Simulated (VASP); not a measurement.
AgS, 2 atoms in the cell. It takes space group F-43m (No. 216, cubic). Conventional cell: a = 5.435 Å, b = 5.435 Å, c = 5.435 Å, α = 90.00°, β = 90.00°, γ = 90.00°. Within 3.1 Å of Ag (site symmetry -43m) lie 4 S at 2.35 Å. S (site symmetry -43m) has 4 Ag at 2.35 Å within 3.1 Å. 

| Quantity | Value |
| --- | --- |
| Program | VASP 6.6.1 |
| Task | relaxation of cell and atoms |
| Functional | PBE |
| Potentials or basis | VASP PAW PBE potentials, release 64 (Ag, S) |
| Cutoff | 500 eV |
| k mesh | 6 × 6 × 6 |
| Occupations | fermi-dirac, width 0.1 eV |
| Spin | no spin polarisation |
| Dipole correction | no |
| Further INCAR settings | ALGO = Normal; EDIFF = 1e-07; IBRION = 2; EDIFFG = -0.01; NSW = 60; ISIF = 3 |

Potentials or basis: VASP PAW PBE potentials, release 64 (Ag, S).

Command:

```sh
$ cat potpaw_PBE.64/Ag/POTCAR potpaw_PBE.64/S/POTCAR > POTCAR
$ mpirun -np 1 vasp_std > vasp.out
```

Hardware: 1 thread of Intel Xeon 8481C (shared host).

Problem. How long does it take, and how much memory?

Solution. It took 34 s on 1 thread of Intel Xeon 8481C, with other jobs on the host, peak memory 0.16 GiB. Counts: scf iterations 51, k points 16, ion steps 5.
